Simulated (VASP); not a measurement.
# Ru2C5 (P4mm) in VASP: single point with PBE

Aim: the single point of Ru2C5 with PBE.

Everything below comes from runs of VASP 6.6.1. Logs are shortened: lines on timing, memory, paths and dates and some standing lists are left out, and cuts for length are marked.

### 1 The cell of the first run

The structure is tetragonal, space group P4mm (No. 99). Conventional cell: a = 3.820 Å, b = 3.820 Å, c = 4.322 Å, α = 90.00°, β = 90.00°, γ = 90.00°. Ru (site symmetry 2mm) has 6 C at 1.91 to 2.31 Å within 2.5 Å. C (site symmetry m) has 3 C at 1.58 Å within 2.1 Å. Within 2.5 Å of C (site symmetry 4mm) lie 4 Ru at 1.91 Å and 8 C at 2.40 to 2.47 Å.

The cell was generated, and may not be a known phase.

### 2 Single point, PBE

INCAR

```
  PREC = Accurate
  ENCUT = 600
  EDIFF = 1E-6
  ISMEAR = 0
  SIGMA = 0.1
  LREAL = False
  LASPH = True
  NELM = 120
  ALGO = Normal
  ISIF = 2
  LWAVE = False
  LCHARG = False
  GGA = PE
  NBANDS = 33
  GGA_COMPAT = False
```

KPOINTS

```
Automatic mesh
0
Gamma
  4 4 4
```

POSCAR

```
Ru2C5
1.0
    3.8197717235      0.0000000000      0.0000000000
    0.0000000000      3.8197717235      0.0000000000
    0.0000000000      0.0000000000      4.3218602111
Ru C
2 5
Direct
    0.5000000000      0.0000000000      0.5525099319
    0.0000000000      0.5000000000      0.5525099319
    0.2925665872      0.0000000000      0.0512210751
    0.7074334128      0.0000000000      0.0512210751
    0.0000000000      0.2925665872      0.0512210751
    0.0000000000      0.7074334128      0.0512210751
    0.0000000000      0.0000000000      0.5426393557
```

Potentials or basis: VASP PAW PBE potentials, release 64 (Ru_pv, C).

Launch:

```bash
$ cat potpaw_PBE.64/Ru_pv/POTCAR potpaw_PBE.64/C/POTCAR > POTCAR
$ mpirun -np 1 vasp_std > vasp.out
```

OUTCAR:

```text
PREC = Accurate
   ENCUT = 600
   EDIFF = 1E-6
   ISMEAR = 0
   LREAL = False
   LASPH = True
   NELM = 120
   ISIF = 2
   GGA = PE

 ion  position               nearest neighbor table
   1  0.500  0.000  0.553-   7 1.91   7 1.91   3 2.30   4 2.30   4 2.31   3 2.31   2 2.70   2 2.70
                             2 2.70   2 2.70
   2  0.000  0.500  0.553-   7 1.91   7 1.91   5 2.30   6 2.30   6 2.31   5 2.31   1 2.70   1 2.70
                             1 2.70   1 2.70
   3  0.293  0.000  0.051-   5 1.58   6 1.58   4 1.58   1 2.30   1 2.31
   4  0.707  0.000  0.051-   5 1.58   6 1.58   3 1.58   1 2.30   1 2.31
   5  0.000  0.293  0.051-   3 1.58   4 1.58   6 1.58   2 2.30   2 2.31
   6  0.000  0.707  0.051-   3 1.58   4 1.58   5 1.58   2 2.30   2 2.31
   7  0.000  0.000  0.543-   1 1.91   2 1.91   2 1.91   1 1.91

  LATTYP: Found a simple tetragonal cell.
 ALAT       =     3.8197717235
 C/A-ratio  =     1.1314446318

  Lattice vectors:

 A1 = (   3.8197717235,   0.0000000000,   0.0000000000)
 A2 = (   0.0000000000,   3.8197717235,   0.0000000000)
 A3 = (   0.0000000000,   0.0000000000,   4.3218602111)

Analysis of symmetry for initial positions (statically):
=====================================================================
 Subroutine PRICEL returns:
 Original cell was already a primitive cell.

 Routine SETGRP: Setting up the symmetry group for a
 simple tetragonal supercell.

 Subroutine GETGRP returns: Found  8 space group operations
 (whereof  8 operations were pure point group operations)
 out of a pool of 16 trial point group operations.

The static configuration has the point symmetry C_4v.

Analysis of symmetry for dynamics (positions and initial velocities):
=====================================================================
 Subroutine PRICEL returns:
 Original cell was already a primitive cell.

 Routine SETGRP: Setting up the symmetry group for a
 simple tetragonal supercell.

 Subroutine GETGRP returns: Found  8 space group operations
 (whereof  8 operations were pure point group operations)
 out of a pool of 16 trial point group operations.

The dynamic configuration has the point symmetry C_4v.

 Subroutine INISYM returns: Found  8 space group operations
 (whereof  8 operations are pure point group operations),
 and found     1 'primitive' translations

----------------------------------------------------------------------------------------

                                     Primitive cell

  volume of cell :      63.0588

  direct lattice vectors                    reciprocal lattice vectors
     3.819771724  0.000000000  0.000000000     0.261795749  0.000000000  0.000000000
     0.000000000  3.819771724  0.000000000     0.000000000  0.261795749  0.000000000
     0.000000000  0.000000000  4.321860211     0.000000000  0.000000000  0.231381847

  length of vectors
     3.819771724  3.819771724  4.321860211     0.261795749  0.261795749  0.231381847

  position of ions in fractional coordinates (direct lattice)
     0.500000000  0.000000000  0.552509932
     0.000000000  0.500000000  0.552509932
     0.292566587  0.000000000  0.051221075
     0.707433413  0.000000000  0.051221075
     0.000000000  0.292566587  0.051221075
     0.000000000  0.707433413  0.051221075
     0.000000000  0.000000000  0.542639356

  ion indices of the primitive-cell ions
   primitive index   ion index
                 1           1
                 2           2
                 3           3
                 4           4
                 5           5
                 6           6
                 7           7

----------------------------------------------------------------------------------------

 KPOINTS: Automatic mesh

Automatic generation of k-mesh.
 Grid dimensions read from file:
 generate k-points for:    4    4    4

 Generating k-lattice:

  Cartesian coordinates                     Fractional coordinates (reciprocal lattice)
     0.065448937  0.000000000  0.000000000     0.250000000  0.000000000  0.000000000
     0.000000000  0.065448937  0.000000000     0.000000000  0.250000000  0.000000000
     0.000000000  0.000000000  0.057845462     0.000000000  0.000000000  0.250000000

  Length of vectors
     0.065448937  0.065448937  0.057845462

  Shift w.r.t. Gamma in fractional coordinates (k-lattice)
     0.000000000  0.000000000  0.000000000

 Subroutine IBZKPT returns following result:
 ===========================================

 Found     18 irreducible k-points:

 Following reciprocal coordinates:
            Coordinates               Weight
  0.000000  0.000000  0.000000      1.000000
  0.250000  0.000000  0.000000      4.000000
  0.500000  0.000000  0.000000      2.000000
  0.250000  0.250000  0.000000      4.000000
  0.500000  0.250000  0.000000      4.000000
  0.500000  0.500000  0.000000      1.000000
[... 10 lines left out ...]
  0.500000  0.250000  0.500000      4.000000
  0.500000  0.500000  0.500000      1.000000
   k-points           NKPTS =     18   k-points in BZ     NKDIM =     18   number of bands    NBANDS=     33
   number of dos      NEDOS =    301   number of ions     NIONS =      7
   total plane-waves  NPLWV =  36864
   dimension x,y,z NGX =    32 NGY =   32 NGZ =   36
   dimension x,y,z NGXF=    64 NGYF=   64 NGZF=   72
   ions per type =               2   5
   NGX,Y,Z   is equivalent  to a cutoff of  13.93, 13.93, 13.85 a.u.
   NGXF,Y,Z  is equivalent  to a cutoff of  27.85, 27.85, 27.70 a.u.
 SYSTEM =  unknown system
   PREC   = accura    normal or accurate (medium, high low for compatibility)
   ISTART =      0    job   : 0-new  1-cont  2-samecut
   ICHARG =      2    charge: 1-file 2-atom 10-const
   ISPIN  =      1    spin polarized calculation?
   LNONCOLLINEAR =      F non collinear calculations
   LSORBIT =      F    spin-orbit coupling
   LASPH  =      T    aspherical Exc in radial PAW
   ENCUT  =  600.0 eV  44.10 Ry    6.64 a.u.   7.63  7.63  8.63*2*pi/ulx,y,z
   NELM   =    120;   NELMIN=  2; NELMDL= -5     # of ELM steps
   EDIFF  = 0.1E-05   stopping-criterion for ELM
   LREAL  =      F    real-space projection
   EDIFFG = 0.1E-04   stopping-criterion for IOM
   NSW    =      0    number of steps for IOM
   IBRION =     -1    ionic relax: 0-MD 1-quasi-New 2-CG
   NFREE  =      0    steps in history (QN), initial steepest desc. (CG)
   ISIF   =      2    stress and relaxation
   ISYM   =      2    0-nonsym 1-usesym 2-fastsym
   POTIM  = 0.5000    time-step for ionic-motion
   TEBEG  =    0.0;   TEEND  =   0.0 temperature during run
   PSTRESS=    0.0 pullay stress
   NELECT =      48.0000    total number of electrons
   NUPDOWN=      -1.0000    fix difference up-down
   EMIN   =  10.00;   EMAX   =-10.00  energy-range for DOS
   EFERMI =   0.00;   METHOD = LEGACY
   ISMEAR =     0;   SIGMA  =   0.10  broadening in eV -4-tet -1-fermi 0-gaus
   EFERMI_NEDOS =   21; number of points for ismear=-14 and -15
   IALGO  =     38    algorithm
   IMIX   =      4    mixing-type and parameters
     AMIX     =   0.40;   BMIX     =  1.00
     AMIX_MAG =   1.60;   BMIX_MAG =  1.00
  volume/ion in A,a.u.               =       9.01        60.79
  Fermi-wavevector in a.u.,A,eV,Ry     =   1.494767  2.824699 30.399869  2.234327
  Thomas-Fermi vector in A             =   2.606997
   LORBIT       =      0    0 simple, 1 ext, 2 COOP (PROOUT), +10 PAW based schemes
   GGA     = PE    functional components
   LHFCALC =     F    Hartree Fock is set to
   AEXX    =    0.0000 exact exchange contribution
   IVDW    =     0    specifies the selected vdW correction
   LEPSILON=     F    determine dielectric tensor
   LRPA    =     F    only Hartree local field effects (RPA)
 non-spin polarized calculation
 Gauss-broadening in eV      SIGMA  =   0.10
  energy-cutoff  :      600.00
  volume of cell :       63.06
 maximum number of plane-waves:      2123
 NGX is ok and might be reduce to    32

 number of electron      48.0000003 magnetization

 Free energy of the ion-electron system (eV)
  ---------------------------------------------------
  ext. energy  EPLUGINS =         0.00000000
  ---------------------------------------------------
  free energy    TOTEN  =       -55.56194560 eV

  energy without entropy =      -55.55351113  energy(sigma->0) =      -55.55772837

 E-fermi :  10.1921     XC(G=0): -12.8005

 val. band max:       10.0113086936   @ k =   0.5000   0.5000   0.2500
 cond. band min:      10.2180898442   @ k =   0.5000   0.5000   0.0000
 fundamental gap:      0.2067811506
 Fermi energy:        10.1920818447

 k-point     1 :       0.0000    0.0000    0.0000
  band No.  band energies     occupation
      1     -33.3902      2.00000
      2     -33.3902      2.00000
      3     -32.9314      2.00000
      4     -32.8099      2.00000
      5     -32.2037      2.00000
      6     -32.2037      2.00000
[... 25 lines left out ...]
     32      13.9362      0.00000
     33      17.5098      0.00000

 k-point     2 :       0.2500    0.0000    0.0000
  band No.  band energies     occupation
      1     -33.3691      2.00000
      2     -33.3646      2.00000
      3     -32.9130      2.00000
      4     -32.8271      2.00000
      5     -32.2382      2.00000
      6     -32.2327      2.00000
[... 25 lines left out ...]
     32      14.6729      0.00000
     33      16.3698      0.00000
[... 538 lines left out ...]
     32      16.4560      0.00000
     33      16.6066      0.00000

 k-point    18 :       0.5000    0.5000    0.5000
  band No.  band energies     occupation
      1     -33.7002      2.00000
      2     -32.9765      2.00000
      3     -32.8730      2.00000
      4     -32.8730      2.00000
      5     -32.5588      2.00000
      6     -31.9760      2.00000
[... 25 lines left out ...]
     32      15.6842      0.00000
     33      17.5603      0.00000

------------------------ aborting loop because EDIFF is reached ----------------------------------------

  FORCE on cell =-STRESS in cart. coord.  units (eV):
  Direction    XX          YY          ZZ          XY          YZ          ZX
  --------------------------------------------------------------------------------------
  -------------------------------------------------------------------------------------
  Total        2.1251994      2.1251994      3.8583607      0.0000000      0.0000000      0.0000000
  in kB       53.9963914     53.9963914     98.0320030      0.0000000      0.0000000      0.0000000
  external PRESSURE =      68.6749286 kB  Pullay stress =       0.0000000 kB

 VOLUME and BASIS-vectors are now :
 -----------------------------------------------------------------------------
  energy-cutoff  :      600.00
  volume of cell :       63.06
      direct lattice vectors                 reciprocal lattice vectors
     3.819771724  0.000000000  0.000000000     0.261795749  0.000000000  0.000000000
     0.000000000  3.819771724  0.000000000     0.000000000  0.261795749  0.000000000
     0.000000000  0.000000000  4.321860211     0.000000000  0.000000000  0.231381847

 POSITION                                       TOTAL-FORCE (eV/Angst)
 -----------------------------------------------------------------------------------
      1.90989      0.00000      2.38787         0.000000     -0.000000      0.086293
      0.00000      1.90989      2.38787         0.000000     -0.000000      0.086293
      1.11754      0.00000      0.22137         1.204489     -0.000000     -0.115643
      2.70223      0.00000      0.22137        -1.204489     -0.000000     -0.115643
      0.00000      1.11754      0.22137        -0.000000      1.204489     -0.115643
      0.00000      2.70223      0.22137         0.000000     -1.204489     -0.115643
      0.00000      0.00000      2.34521         0.000000     -0.000000      0.289987
 -----------------------------------------------------------------------------------
    total drift:                                0.000000      0.000000      0.000082

  FREE ENERGIE OF THE ION-ELECTRON SYSTEM (eV)
  ---------------------------------------------------
  free  energy   TOTEN  =       -55.5619456049 eV

  energy  without entropy=      -55.5535111333  energy(sigma->0) =      -55.55772837
```

Run time: 34 s. Hardware: 1 thread of Intel Xeon 8481C, shared host; peak memory 0.2 GiB.

Results:

* Free energy: -55.5619 eV
* Pressure: 6.9 GPa
* Largest force: 1.210 eV/Å
* Band gap on the k mesh: zero (bands 24 and 25 overlap by 1.16 eV)

Forces on the atoms (eV/Å):
```
Ru   0.000  0.000  0.086
Ru   0.000  0.000  0.086
C    1.204  0.000 -0.116
C   -1.204  0.000 -0.116
C    0.000  1.204 -0.116
C    0.000 -1.204 -0.116
C    0.000  0.000  0.290
```

Levels at points of the mesh, in eV from the Fermi level:
| k point | band 22 | band 23 | band 24 | band 25 | band 26 | band 27 |
| --- | --- | --- | --- | --- | --- | --- |
| (0.00, 0.00, 0.00) | -0.88 | -0.88 | -0.48 | 0.29 | 0.65 | 0.83 |
| (0.50, 0.00, 0.00) | -1.63 | -1.25 | -0.79 | 0.72 | 1.38 | 2.38 |
| (0.50, 0.50, 0.00) | -1.74 | 0.03 | 0.52 | 0.52 | 0.83 | 2.44 |
| (0.00, 0.00, 0.50) | -1.69 | -1.41 | -1.41 | -0.31 | 1.80 | 1.80 |
| (0.50, 0.00, 0.50) | -1.73 | -1.11 | -0.79 | 0.43 | 1.17 | 1.34 |
| (0.50, 0.50, 0.50) | -1.91 | -1.91 | -0.36 | 1.11 | 2.48 | 2.48 |

Caveat: the k points lie up to 0.41 Å⁻¹ apart, too coarse for converged energies and pressures of a metal; forces of over 1 eV/Å act on the atoms, so gaps and moduli don't describe the material at rest.

The gap in the log of VASP goes by the Fermi energy; the results here count the filled bands.